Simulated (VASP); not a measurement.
# InGaN2 (P4/mmm) in VASP: single point with PBE

Aim: the single point of InGaN2 with PBE.

Everything below comes from runs of VASP 6.6.1. Logs are shortened: lines on timing, memory, paths and dates and some standing lists are left out, and cuts for length are marked.

## Step 1: The cell of the first run

The structure is tetragonal, space group P4/mmm (No. 123). Conventional cell: a = 3.519 Å, b = 3.519 Å, c = 5.329 Å, α = 90.00°, β = 90.00°, γ = 90.00°. In (site symmetry 4/mmm) has 2 N at 2.02 Å and 4 Ga at 2.49 Å within 2.7 Å. Ga (site symmetry 4/mmm) has 4 In at 2.49 Å and 8 N at 3.21 Å within 3.3 Å. N (site symmetry 4mm) has 1 N at 1.29 Å within 1.7 Å.

## Step 2: Single point, PBE

Input file INCAR:

```
SYSTEM = InGaN2
PREC = Accurate
ENCUT = 520
EDIFF = 1E-7
ISMEAR = 0
SIGMA = 0.1
LREAL = .FALSE.
LASPH = .TRUE.
NELM = 100
ALGO = Normal
ISIF = 2
LWAVE = .FALSE.
LCHARG = .FALSE.
GGA = PE
NBANDS = 26
```

Input file KPOINTS:

```
Automatic mesh
0
G
  6 6 4
  0 0 0
```

Input file POSCAR:

```
InGaN2
1.0
    3.5189845600      0.0000000000      0.0000000000
    0.0000000000      3.5189845600      0.0000000000
    0.0000000000      0.0000000000      5.3288998800
In Ga N
1 1 2
Direct
    0.0000000000      0.0000000000      0.5000000000
    0.5000000000      0.5000000000      0.5000000000
    0.0000000000      0.0000000000      0.1208137200
    0.0000000000      0.0000000000      0.8791862800
```

Potentials or basis: VASP PAW PBE potentials, release 64 (In_d, Ga_d, N).

Run with:

```console
$ cat potpaw_PBE.64/In_d/POTCAR potpaw_PBE.64/Ga_d/POTCAR potpaw_PBE.64/N/POTCAR > POTCAR
$ mpirun -np 1 vasp_std > vasp.out
```

OUTCAR:

```text
SYSTEM = InGaN2
   PREC = Accurate
   ENCUT = 520
   EDIFF = 1E-7
   ISMEAR = 0
   LREAL = .FALSE.
   LASPH = .TRUE.
   NELM = 100
   ISIF = 2
   GGA = PE

 ion  position               nearest neighbor table
   1  0.000  0.000  0.500-   3 2.02   4 2.02   2 2.49   2 2.49   2 2.49   2 2.49
   2  0.500  0.500  0.500-   1 2.49   1 2.49   1 2.49   1 2.49
   3  0.000  0.000  0.121-   4 1.29   1 2.02
   4  0.000  0.000  0.879-   3 1.29   1 2.02

  LATTYP: Found a simple tetragonal cell.
 ALAT       =     3.5189845600
 C/A-ratio  =     1.5143288608

  Lattice vectors:

 A1 = (   3.5189845600,   0.0000000000,   0.0000000000)
 A2 = (   0.0000000000,   3.5189845600,   0.0000000000)
 A3 = (   0.0000000000,   0.0000000000,   5.3288998800)

Analysis of symmetry for initial positions (statically):
=====================================================================
 Subroutine PRICEL returns:
 Original cell was already a primitive cell.

 Routine SETGRP: Setting up the symmetry group for a
 simple tetragonal supercell.

 Subroutine GETGRP returns: Found 16 space group operations
 (whereof 16 operations were pure point group operations)
 out of a pool of 16 trial point group operations.

The static configuration has the point symmetry D_4h.

Analysis of symmetry for dynamics (positions and initial velocities):
=====================================================================
 Subroutine PRICEL returns:
 Original cell was already a primitive cell.

 Routine SETGRP: Setting up the symmetry group for a
 simple tetragonal supercell.

 Subroutine GETGRP returns: Found 16 space group operations
 (whereof 16 operations were pure point group operations)
 out of a pool of 16 trial point group operations.

The dynamic configuration has the point symmetry D_4h.

 Subroutine INISYM returns: Found 16 space group operations
 (whereof 16 operations are pure point group operations),
 and found     1 'primitive' translations

----------------------------------------------------------------------------------------

                                     Primitive cell

  volume of cell :      65.9891

  direct lattice vectors                    reciprocal lattice vectors
     3.518984560  0.000000000  0.000000000     0.284172887  0.000000000  0.000000000
     0.000000000  3.518984560  0.000000000     0.000000000  0.284172887  0.000000000
     0.000000000  0.000000000  5.328899880     0.000000000  0.000000000  0.187655993

  length of vectors
     3.518984560  3.518984560  5.328899880     0.284172887  0.284172887  0.187655993

  position of ions in fractional coordinates (direct lattice)
     0.000000000  0.000000000  0.500000000
     0.500000000  0.500000000  0.500000000
     0.000000000  0.000000000  0.120813720
     0.000000000  0.000000000  0.879186280

  ion indices of the primitive-cell ions
   primitive index   ion index
                 1           1
                 2           2
                 3           3
                 4           4

----------------------------------------------------------------------------------------

 KPOINTS: Automatic mesh

Automatic generation of k-mesh.
 Grid dimensions read from file:
 generate k-points for:    6    6    4

 Generating k-lattice:

  Cartesian coordinates                     Fractional coordinates (reciprocal lattice)
     0.047362148  0.000000000  0.000000000     0.166666667  0.000000000  0.000000000
     0.000000000  0.047362148  0.000000000     0.000000000  0.166666667  0.000000000
     0.000000000  0.000000000  0.046913998     0.000000000  0.000000000  0.250000000

  Length of vectors
     0.047362148  0.047362148  0.046913998

  Shift w.r.t. Gamma in fractional coordinates (k-lattice)
     0.000000000  0.000000000  0.000000000

 Subroutine IBZKPT returns following result:
 ===========================================

 Found     30 irreducible k-points:

 Following reciprocal coordinates:
            Coordinates               Weight
  0.000000  0.000000  0.000000      1.000000
  0.166667  0.000000  0.000000      4.000000
  0.333333  0.000000  0.000000      4.000000
  0.500000  0.000000  0.000000      2.000000
  0.166667  0.166667  0.000000      4.000000
  0.333333  0.166667  0.000000      8.000000
[... 16 lines left out ...]
  0.333333  0.000000  0.500000      4.000000
  0.500000  0.000000  0.500000      2.000000
 [... further k-points ...]
   k-points           NKPTS =     30   k-points in BZ     NKDIM =     30   number of bands    NBANDS=     26
   number of dos      NEDOS =    301   number of ions     NIONS =      4
   total plane-waves  NPLWV =  31360
   dimension x,y,z NGX =    28 NGY =   28 NGZ =   40
   dimension x,y,z NGXF=    56 NGYF=   56 NGZF=   80
   ions per type =               1   1   2
   NGX,Y,Z   is equivalent  to a cutoff of  13.23, 13.23, 12.48 a.u.
   NGXF,Y,Z  is equivalent  to a cutoff of  26.46, 26.46, 24.96 a.u.
 SYSTEM =  InGaN2
   PREC   = accura    normal or accurate (medium, high low for compatibility)
   ISTART =      0    job   : 0-new  1-cont  2-samecut
   ICHARG =      2    charge: 1-file 2-atom 10-const
   ISPIN  =      1    spin polarized calculation?
   LNONCOLLINEAR =      F non collinear calculations
   LSORBIT =      F    spin-orbit coupling
   LASPH  =      T    aspherical Exc in radial PAW
   ENCUT  =  520.0 eV  38.22 Ry    6.18 a.u.   6.54  6.54  9.91*2*pi/ulx,y,z
   NELM   =    100;   NELMIN=  2; NELMDL= -5     # of ELM steps
   EDIFF  = 0.1E-06   stopping-criterion for ELM
   LREAL  =      F    real-space projection
   EDIFFG = 0.1E-05   stopping-criterion for IOM
   NSW    =      0    number of steps for IOM
   IBRION =     -1    ionic relax: 0-MD 1-quasi-New 2-CG
   NFREE  =      0    steps in history (QN), initial steepest desc. (CG)
   ISIF   =      2    stress and relaxation
   ISYM   =      2    0-nonsym 1-usesym 2-fastsym
   POTIM  = 0.5000    time-step for ionic-motion
   TEBEG  =    0.0;   TEEND  =   0.0 temperature during run
   PSTRESS=    0.0 pullay stress
   NELECT =      36.0000    total number of electrons
   NUPDOWN=      -1.0000    fix difference up-down
   EMIN   =  10.00;   EMAX   =-10.00  energy-range for DOS
   EFERMI =   0.00;   METHOD = LEGACY
   ISMEAR =     0;   SIGMA  =   0.10  broadening in eV -4-tet -1-fermi 0-gaus
   EFERMI_NEDOS =   21; number of points for ismear=-14 and -15
   IALGO  =     38    algorithm
   IMIX   =      4    mixing-type and parameters
     AMIX     =   0.40;   BMIX     =  1.00
     AMIX_MAG =   1.60;   BMIX_MAG =  1.00
  volume/ion in A,a.u.               =      16.50       111.33
  Fermi-wavevector in a.u.,A,eV,Ry     =   1.337678  2.527845 24.346024  1.789382
  Thomas-Fermi vector in A             =   2.466208
   LORBIT       =      0    0 simple, 1 ext, 2 COOP (PROOUT), +10 PAW based schemes
   GGA     = PE    functional components
   LHFCALC =     F    Hartree Fock is set to
   AEXX    =    0.0000 exact exchange contribution
   IVDW    =     0    specifies the selected vdW correction
   LEPSILON=     F    determine dielectric tensor
   LRPA    =     F    only Hartree local field effects (RPA)
 non-spin polarized calculation
 Gauss-broadening in eV      SIGMA  =   0.10
  energy-cutoff  :      520.00
  volume of cell :       65.99
 maximum number of plane-waves:      1796
 NGX is ok and might be reduce to    28
   NGX = 13   NGY = 13   NGZ = 19

 number of electron      36.0000021 magnetization

 Free energy of the ion-electron system (eV)
  ---------------------------------------------------
  ext. energy  EPLUGINS =         0.00000000
  ---------------------------------------------------
  free energy    TOTEN  =       -16.75731700 eV

  energy without entropy =      -16.74469797  energy(sigma->0) =      -16.75100748

 E-fermi :   5.4030     XC(G=0):  -9.9026

 val. band max:        5.3683124769   @ k =   0.3333   0.3333   0.2500
 cond. band min:       5.4442521594   @ k =   0.3333   0.3333   0.5000
 fundamental gap:      0.0759396825
 Fermi energy:         5.4029743169

 k-point     1 :       0.0000    0.0000    0.0000
  band No.  band energies     occupation
      1     -15.3036      2.00000
      2     -10.8480      2.00000
      3     -10.5492      2.00000
      4     -10.5195      2.00000
      5     -10.1039      2.00000
      6     -10.1039      2.00000
[... 18 lines left out ...]
     25      14.2180      0.00000
     26      16.3127      0.00000

 k-point     2 :       0.1667    0.0000    0.0000
  band No.  band energies     occupation
      1     -15.2819      2.00000
      2     -10.7439      2.00000
      3     -10.4544      2.00000
      4     -10.4387      2.00000
      5     -10.0912      2.00000
      6     -10.0791      2.00000
[... 18 lines left out ...]
     25      14.6080      0.00000
     26      15.8333      0.00000

 k-point     3 :       0.3333    0.0000    0.0000
  band No.  band energies     occupation
      1     -15.2377      2.00000
      2     -10.4471      2.00000
      3     -10.2531      2.00000
      4     -10.2104      2.00000
      5     -10.0582      2.00000
      6     -10.0231      2.00000
[... 18 lines left out ...]
     25      13.6248      0.00000
     26      14.4956      0.00000

 k-point     4 :       0.5000    0.0000    0.0000
  band No.  band energies     occupation
      1     -15.2155      2.00000
      2     -10.1079      2.00000
      3     -10.0765      2.00000
      4     -10.0359      2.00000
      5     -10.0346      2.00000
      6      -9.9907      2.00000
[... 18 lines left out ...]
     25      12.8438      0.00000
     26      13.8306      0.00000

 k-point     5 :       0.1667    0.1667    0.0000
  band No.  band energies     occupation
      1     -15.2608      2.00000
      2     -10.7103      2.00000
      3     -10.3643      2.00000
      4     -10.3207      2.00000
      5     -10.1293      2.00000
      6     -10.0266      2.00000
[... 18 lines left out ...]
     25      13.9015      0.00000
     26      15.5729      0.00000

 k-point     6 :       0.3333    0.1667    0.0000
  band No.  band energies     occupation
      1     -15.2179      2.00000
      2     -10.5525      2.00000
      3     -10.1516      2.00000
      4     -10.1273      2.00000
      5     -10.0852      2.00000
      6     -10.0171      2.00000
[... 427 lines left out ...]
 k-point    21 :       0.0000    0.0000    0.5000
  band No.  band energies     occupation
      1     -15.1722      2.00000
      2     -10.8496      2.00000
      3     -10.8480      2.00000
      4     -10.5490      2.00000
      5     -10.1067      2.00000
      6     -10.1067      2.00000
[... 18 lines left out ...]
     25      14.2925      0.00000
     26      16.5646      0.00000

 k-point    22 :       0.1667    0.0000    0.5000
  band No.  band energies     occupation
      1     -15.1514      2.00000
      2     -10.8058      2.00000
      3     -10.7439      2.00000
      4     -10.4523      2.00000
      5     -10.0918      2.00000
      6     -10.0814      2.00000
[... 18 lines left out ...]
     25      13.7963      0.00000
     26      17.0900      0.00000

 k-point    23 :       0.3333    0.0000    0.5000
  band No.  band energies     occupation
      1     -15.1091      2.00000
      2     -10.7157      2.00000
      3     -10.4470      2.00000
      4     -10.2103      2.00000
      5     -10.0521      2.00000
      6     -10.0317      2.00000
[... 18 lines left out ...]
     25      14.2353      0.00000
     26      14.7727      0.00000

 k-point    24 :       0.5000    0.0000    0.5000
  band No.  band energies     occupation
      1     -15.0877      2.00000
      2     -10.6685      2.00000
      3     -10.1077      2.00000
      4     -10.0763      2.00000
      5     -10.0237      2.00000
      6      -9.9908      2.00000
[... 18 lines left out ...]
     25      13.5823      0.00000
     26      15.9304      0.00000

 [... further k-points ...]
[... 5 lines left out ...]
  --------------------------------------------------------------------------------------
  -------------------------------------------------------------------------------------
  Total       10.1307636     10.1307636      7.0773045      0.0000000      0.0000000      0.0000000
  in kB      245.9690603    245.9690603    171.8328444      0.0000000      0.0000000      0.0000000
  external PRESSURE =     221.2569883 kB  Pullay stress =       0.0000000 kB

 VOLUME and BASIS-vectors are now :
 -----------------------------------------------------------------------------
  energy-cutoff  :      520.00
  volume of cell :       65.99
      direct lattice vectors                 reciprocal lattice vectors
     3.518984560  0.000000000  0.000000000     0.284172887  0.000000000  0.000000000
     0.000000000  3.518984560  0.000000000     0.000000000  0.284172887  0.000000000
     0.000000000  0.000000000  5.328899880     0.000000000  0.000000000  0.187655993

 POSITION                                       TOTAL-FORCE (eV/Angst)
 -----------------------------------------------------------------------------------
      0.00000      0.00000      2.66445        -0.000000      0.000000      0.000000
      1.75949      1.75949      2.66445        -0.000000      0.000000      0.000000
      0.00000      0.00000      0.64380         0.000000     -0.000000     -9.961908
      0.00000      0.00000      4.68510        -0.000000      0.000000      9.961908
 -----------------------------------------------------------------------------------
    total drift:                                0.000000      0.000000      0.000000

  FREE ENERGIE OF THE ION-ELECTRON SYSTEM (eV)
  ---------------------------------------------------
  free  energy   TOTEN  =       -16.7573169957 eV

  energy  without entropy=      -16.7446979736  energy(sigma->0) =      -16.75100748
```

Run time: 57 s. Hardware: 1 thread of Intel Xeon Platinum 8259CL at 2.50GHz (Skylake/Cascade Lake), shared host; peak memory 0.2 GiB.

What came out:

```yaml
Free_energy: -16.7573 eV
Pressure: 22.1 GPa
Largest_force: 9.962 eV/Å
Band_gap_on_the_k_mesh: zero (band 18 reaches 6.40 eV, above the bottom of band 19 at 5.08 eV)
```

Forces on the atoms (eV/Å):
```
In   0.000  0.000  0.000
Ga   0.000  0.000  0.000
N    0.000  0.000 -9.962
N    0.000  0.000  9.962
```

Caveat: spin-orbit coupling is left out, which moves the levels of the heavy elements; forces of over 1 eV/Å act on the atoms, so gaps and moduli don't describe the material at rest.
